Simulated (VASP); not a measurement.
Input of a VASP 6.6.1 run:

Contents of INCAR:

```
SYSTEM = CaF2
ALGO = Normal
EDIFF = 1E-8
ENCUT = 520
GGA = PE
ISIF = 2
ISMEAR = -5
LASPH = .True.
LCHARG = .False.
LEFG = .True.
LREAL = .False.
LWAVE = .False.
NBANDS = 60
NELM = 100
PREC = Accurate
SIGMA = 0.1
```

KPOINTS

```
k-points
0
Gamma
  4 6 3
  0 0 0
```

Contents of POSCAR:

```
CaF2
1.0
    5.9290983300      0.0000000000      0.0000000000
    0.0000000000      3.5636170700      0.0000000000
    0.0000000000      0.0000000000      6.9917818600
Ca F
4 8
Direct
    0.2490696800      0.2500000000      0.8881407700
    0.7509303200      0.7500000000      0.1118592300
    0.7490696800      0.2500000000      0.6118592300
    0.2509303200      0.7500000000      0.3881407700
    0.4785842300      0.2500000000      0.1657371900
    0.5214157700      0.7500000000      0.8342628100
    0.9785842300      0.2500000000      0.3342628100
    0.0214157700      0.7500000000      0.6657371900
    0.6434892600      0.7500000000      0.4264809500
    0.3565107400      0.2500000000      0.5735190500
    0.1434892600      0.7500000000      0.0735190500
    0.8565107400      0.2500000000      0.9264809500
```

Potentials or basis: VASP PAW PBE potentials, release 64 (Ca_sv, F).

Command:

```console
$ cat potpaw_PBE.64/Ca_sv/POTCAR potpaw_PBE.64/F/POTCAR > POTCAR
$ mpirun -np 1 vasp_std > vasp.out
```

Problem. Predict the largest force.

Solution. 0.021 eV/Å.

Problem. What does it give for the pressure?

Solution. 3.7 GPa.

Stress tensor (GPa, compression positive):
```
3.78 0.00 0.00
0.00 3.80 0.00
0.00 0.00 3.63
```

Caveat: without QUAD_EFG the Cq values of the log hold for a quadrupole moment of 1 mb, not for the nuclei.

The VASP run behind this (12 atoms in its input) took 2 min of wall time on one MPI rank of Intel Xeon 6975P-C (Granite Rapids). The host was shared with other jobs.
